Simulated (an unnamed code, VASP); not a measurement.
**IrRh2 in VASP and in the unnamed code**

```
Ir Rh
1.0
     2.73187    0.00000    0.00000
    -1.36594    2.36587    0.00000
     0.00000    0.00000   13.22352
Ir Rh
2 4
Direct
  0.33333 0.66667 0.25000
  0.66667 0.33333 0.75000
  0.33333 0.66667 0.91597
  0.33333 0.66667 0.58403
  0.66667 0.33333 0.08403
  0.66667 0.33333 0.41596
```

Alike in both runs: task single point; functional PBE; k mesh 6 × 6 × 2; occupations gaussian, width 0.1 eV; collinear spin.

|  | VASP | unnamed code |
| --- | --- | --- |
| version | VASP 6.6.1 | unnamed code |
| potentials or method | VASP PAW PBE potentials, release 64 (Ir, Rh_pv) | scalar-relativistic, plane waves, PAW |
| plane-wave cutoff (eV) | 500 | 420 |
| valence electrons in the cell | 78 | 102 |

```csv
,VASP,unnamed code,unnamed code less VASP
gap on the k mesh at the Fermi level (eV),none,none,-
pressure (GPa),0.6,0.4,-0.21
"traceless stress, the component that is largest in VASP (GPa)",-4.00,-4.03,-0.031
rms of the force components (eV/Å),0.025,0.037,+0.0112
net moment per atom (μB),0.00,0.00,0.000
```

Atom by atom the forces differ by 0.011 eV/Å (rms over components). A gap of «none» marks a metal or a gap that the smearing closes. With one functional, cell and mesh, what is left measures potentials, basis and numerics. VASP's potentials hold 78 valence electrons a cell and the unnamed code's 102, so a difference there can come from the potentials and not from the codes. The unnamed code's warnings: seeded moment not kept.

The k mesh is coarse, so the values compare programs but aren't converged. Spin-orbit coupling is off throughout.

Run times:

|  | VASP | unnamed code |
| --- | --- | --- |
| wall time | not given | 3.9 s |
| run on | 1 core | 4 threads |
| processor | virtual AMD Turin | Arm Neoverse V2 |
| launch command | `mpirun -np 1 vasp_std > vasp.out` | `dft run input.yaml --threads 4 --pin off --max-ram 8192MiB --backend cpu --events-out ev --progress --plain --runs-dir out` |

Each run was timed once on a shared host, so it is rough. A time includes anything else that the run computed. The unnamed code was a development build. These times show the scale of the cost.
